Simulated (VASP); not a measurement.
# H4C (Pm-3m) in VASP: a series of runs, part 2 of 2

VASP 6.6.1.

### Step 3. Single point, PBE+D3(BJ)

INCAR

```
SYSTEM = H4C
ALGO     = Normal         ! electronic algorithm
EDIFF    = 1E-6           ! SCF threshold, eV
ENCUT    = 600            ! plane-wave cutoff, eV
GGA      = PE             ! functional
GGA_COMPAT= .False.      
ISIF     = 2              ! what is computed and relaxed
ISMEAR   = 0              ! smearing method
IVDW     = 12             ! dispersion correction
LASPH    = .True.         ! aspherical terms in the spheres
LCHARG   = .False.        ! write CHGCAR
LREAL    = .False.        ! projectors in reciprocal space
LWAVE    = .False.        ! write WAVECAR
NBANDS   = 12             ! bands
NELM     = 120            ! most SCF steps
PREC     = Accurate       ! precision mode
SIGMA    = 0.1            ! smearing width, eV
```

KPOINTS

```
k-points
0
Gamma
  6 6 6
  0 0 0
```

POSCAR

```
H4C
1.0
    2.7458818195      0.0000000000      0.0000000000
    0.0000000000      2.7458818195      0.0000000000
    0.0000000000      0.0000000000      2.7458818195
H C
4 1
Direct
    0.0000000000      0.5000000000      0.5000000000
    0.5000000000      0.5000000000      0.0000000000
    0.5000000000      0.0000000000      0.5000000000
    0.0000000000      0.0000000000      0.0000000000
    0.5000000000      0.5000000000      0.5000000000
```

Potentials or basis: VASP PAW PBE potentials, release 64 (H, C).

Started as:

```
$ cat potpaw_PBE.64/H/POTCAR potpaw_PBE.64/C/POTCAR > POTCAR
$ mpirun -np 1 vasp_std > vasp.out
```

OUTCAR:

```text
SYSTEM = H4C
   EDIFF = 1E-6
   ENCUT = 600
   GGA = PE
   ISIF = 2
   ISMEAR = 0
   IVDW = 12
   LASPH = .True.
   LREAL = .False.
   NELM = 120
   PREC = Accurate
 IVDW          = 12

 ion  position               nearest neighbor table
   1  0.000  0.500  0.500-   5 1.37   5 1.37
   2  0.500  0.500  0.000-   5 1.37   5 1.37
   3  0.500  0.000  0.500-   5 1.37   5 1.37
   4  0.000  0.000  0.000-
[... 501 lines left out ...]
  Direction    XX          YY          ZZ          XY          YZ          ZX
  --------------------------------------------------------------------------------------
  -------------------------------------------------------------------------------------
  Total      -0.02763    -0.02763    -0.02763     0.00000     0.00000     0.00000
  in kB      -2.13830    -2.13830    -2.13830     0.00000     0.00000     0.00000
  external pressure =       -2.14 kB  Pullay stress =        0.00 kB

 VOLUME and BASIS-vectors are now :
 -----------------------------------------------------------------------------
  energy-cutoff  :      600.00
  volume of cell :       20.70
      direct lattice vectors                 reciprocal lattice vectors
     2.745881820  0.000000000  0.000000000     0.364181733  0.000000000  0.000000000
     0.000000000  2.745881820  0.000000000     0.000000000  0.364181733  0.000000000
     0.000000000  0.000000000  2.745881820     0.000000000  0.000000000  0.364181733

 POSITION                                       TOTAL-FORCE (eV/Angst)
 -----------------------------------------------------------------------------------
      0.00000      1.37294      1.37294         0.000000      0.000000      0.000000
      1.37294      1.37294      0.00000         0.000000      0.000000      0.000000
      1.37294      0.00000      1.37294         0.000000      0.000000      0.000000
      0.00000      0.00000      0.00000         0.000000      0.000000      0.000000
      1.37294      1.37294      1.37294         0.000000      0.000000      0.000000
 -----------------------------------------------------------------------------------
    total drift:                                0.000000     -0.000000     -0.000000

  FREE ENERGIE OF THE ION-ELECTRON SYSTEM (eV)
  ---------------------------------------------------
  free  energy   TOTEN  =       -17.4869797341 eV

  energy  without entropy=      -17.4794850013  energy(sigma->0) =      -17.48323237
```

stdout:

```text
POSCAR found type information on POSCAR H C
 POSCAR found :  2 types and       5 ions
 scaLAPACK will be used
 LDA part: xc-table for (Slater+PW92), standard interpolation
 POSCAR, INCAR and KPOINTS ok, starting setup
 FFT: planning ... GRIDC
 FFT: planning ... GRID_SOFT
 FFT: planning ... GRID
 WAVECAR not read
 entering main loop
```

It took 7.7 s on 1 thread of Intel Xeon 8481C, shared host; peak memory 0.15 GiB.

What came out:

```
Free energy                : -17.4870 eV
Pressure                   : -0.2 GPa
Band gap on the k mesh     : zero (bands 4 and 5 overlap by 1.99 eV)
Dispersion energy per atom : -0.100 eV
```

Levels at points of the mesh, in eV from the Fermi level:
```tsv
k point	band 1	band 2	band 3	band 4	band 5	band 6	band 7	band 8
(0.00, 0.00, 0.00)	-17.14	-0.36	-0.36	-0.36	-0.12	1.06	1.06	15.75
(0.50, 0.00, 0.00)	-14.43	-10.54	0.53	0.53	1.49	2.00	7.79	14.76
(0.50, 0.50, 0.00)	-11.73	-8.55	-8.55	-2.58	1.24	6.71	13.52	13.52
(0.50, 0.50, 0.50)	-8.31	-7.45	-7.45	-7.45	-0.13	5.97	5.97	5.97
```

Caveat: the k points lie up to 0.38 Å⁻¹ apart, too coarse for converged energies and pressures of a metal.

### Step 4. Single point, PBE+D3(BJ)

INCAR

```
SYSTEM = H4C
PREC = Accurate
ENCUT = 600
EDIFF = 1E-6
ISMEAR = 0
SIGMA = 0.1
LREAL = .False.
LASPH = .True.
NELM = 120
ALGO = Normal
ISIF = 2
LWAVE = .False.
LCHARG = .False.
GGA = PE
IVDW = 12
NBANDS = 12
GGA_COMPAT = .False.
```

KPOINTS

```
Automatic mesh
0
Gamma
  14 14 14
  0 0 0
```

POSCAR is that of step 3.

Potentials or basis: VASP PAW PBE potentials, release 64 (H, C).

Started as:

```
$ cat potpaw_PBE.64/H/POTCAR potpaw_PBE.64/C/POTCAR > POTCAR
$ mpirun -np 1 vasp_std > vasp.out
```

OUTCAR:

```text
SYSTEM = H4C
   PREC = Accurate
   ENCUT = 600
   EDIFF = 1E-6
   ISMEAR = 0
   LREAL = .False.
   LASPH = .True.
   NELM = 120
   ISIF = 2
   GGA = PE
   IVDW = 12
 IVDW          = 12

 ion  position               nearest neighbor table
   1  0.000  0.500  0.500-   5 1.37   5 1.37
   2  0.500  0.500  0.000-   5 1.37   5 1.37
   3  0.500  0.000  0.500-   5 1.37   5 1.37
   4  0.000  0.000  0.000-
   5  0.500  0.500  0.500-   1 1.37   2 1.37   3 1.37   2 1.37   3 1.37   1 1.37

  LATTYP: Found a simple cubic cell.
 ALAT       =     2.7458818195

  Lattice vectors:

 A1 = (   2.7458818195,   0.0000000000,   0.0000000000)
 A2 = (   0.0000000000,   2.7458818195,   0.0000000000)
 A3 = (   0.0000000000,   0.0000000000,   2.7458818195)

Analysis of symmetry for initial positions (statically):
=====================================================================
 Subroutine PRICEL returns:
 Original cell was already a primitive cell.

 Routine SETGRP: Setting up the symmetry group for a
 simple cubic supercell.

 Subroutine GETGRP returns: Found 48 space group operations
 (whereof 48 operations were pure point group operations)
 out of a pool of 48 trial point group operations.

[... 521 lines left out ...]
 k-point    24 :       0.3571    0.2143    0.0000
  band No.  band energies     occupation
      1     -11.2749      2.00000
      2      -5.1040      2.00000
      3      -1.2148      2.00000
      4       3.7031      0.00000
      5       3.9225      0.00000
      6       8.4078      0.00000
      7      13.6999      0.00000
      8      16.1422      0.00000
      9      18.8169      0.00000
     10      19.5124      0.00000
     11      20.9147      0.00000
     12      24.5554      0.00000

 [... further k-points ...]

------------------------ aborting loop because EDIFF is reached ----------------------------------------

 Edisp (eV)   -0.50178

 E8    (eV) :    -0.1071

  FORCE on cell =-STRESS in cart. coord.  units (eV):
  Direction    XX          YY          ZZ          XY          YZ          ZX
  --------------------------------------------------------------------------------------
  -------------------------------------------------------------------------------------
  Total      -0.01902    -0.01902    -0.01902    -0.00000     0.00000     0.00000
  in kB      -1.47166    -1.47166    -1.47166    -0.00000     0.00000     0.00000
  external pressure =       -1.47 kB  Pullay stress =        0.00 kB

 VOLUME and BASIS-vectors are now :
 -----------------------------------------------------------------------------
  energy-cutoff  :      600.00
  volume of cell :       20.70
      direct lattice vectors                 reciprocal lattice vectors
     2.745881820  0.000000000  0.000000000     0.364181733  0.000000000  0.000000000
     0.000000000  2.745881820  0.000000000     0.000000000  0.364181733  0.000000000
     0.000000000  0.000000000  2.745881820     0.000000000  0.000000000  0.364181733

 POSITION                                       TOTAL-FORCE (eV/Angst)
 -----------------------------------------------------------------------------------
      0.00000      1.37294      1.37294         0.000000      0.000000      0.000000
      1.37294      1.37294      0.00000         0.000000      0.000000      0.000000
      1.37294      0.00000      1.37294         0.000000      0.000000      0.000000
      0.00000      0.00000      0.00000         0.000000      0.000000      0.000000
      1.37294      1.37294      1.37294         0.000000      0.000000      0.000000
 -----------------------------------------------------------------------------------
    total drift:                                0.000000     -0.000000     -0.000000

  FREE ENERGIE OF THE ION-ELECTRON SYSTEM (eV)
  ---------------------------------------------------
  free  energy   TOTEN  =       -17.4664712351 eV

  energy  without entropy=      -17.4632132845  energy(sigma->0) =      -17.46484226
```

Wall time 27 s (1 thread of Intel Xeon 8481C, shared host); peak memory 0.18 GiB.

What came out:

- Free energy: -17.4665 eV
- Pressure: -0.1 GPa
- Band gap on the k mesh: zero (bands 4 and 5 overlap by 2.55 eV)
- Dispersion energy per atom: -0.100 eV

Levels at points of the mesh, in eV from the Fermi level:
```csv
k point,band 2,band 3,band 4,band 5,band 6,band 7
"(0.00, 0.00, 0.00)",0.08,0.08,0.08,0.29,1.55,1.55
"(0.50, 0.00, 0.00)",-10.08,0.98,0.98,1.90,2.49,8.24
"(0.50, 0.50, 0.00)",-8.08,-8.08,-2.16,1.68,7.18,13.96
"(0.50, 0.50, 0.50)",-6.98,-6.98,-6.98,0.27,6.42,6.42
```

### Step 5. The runs side by side

```csv
task,cell,k mesh,gap on the mesh (eV),pressure (GPa)
relaxation of cell and atoms,"relaxed from a = 2.746 Å, 5 atoms",14 × 14 × 14,none,-0.2
single point,"a = 2.746 Å, 5 atoms",6 × 6 × 6,none,-0.2
single point,"a = 2.746 Å, 5 atoms",14 × 14 × 14,none,-0.1
```

Alike in all rows: level PBE+D3(BJ); potentials or basis VASP PAW PBE potentials, release 64 (H, C); no spin polarisation; cutoff (eV) 600; smearing gaussian 0.1 eV.

Caveats: some runs use coarse meshes; the relaxation stopped at its first step, so nothing moved (at least some runs).

Absolute energies hang on the potentials; compare differences alone.
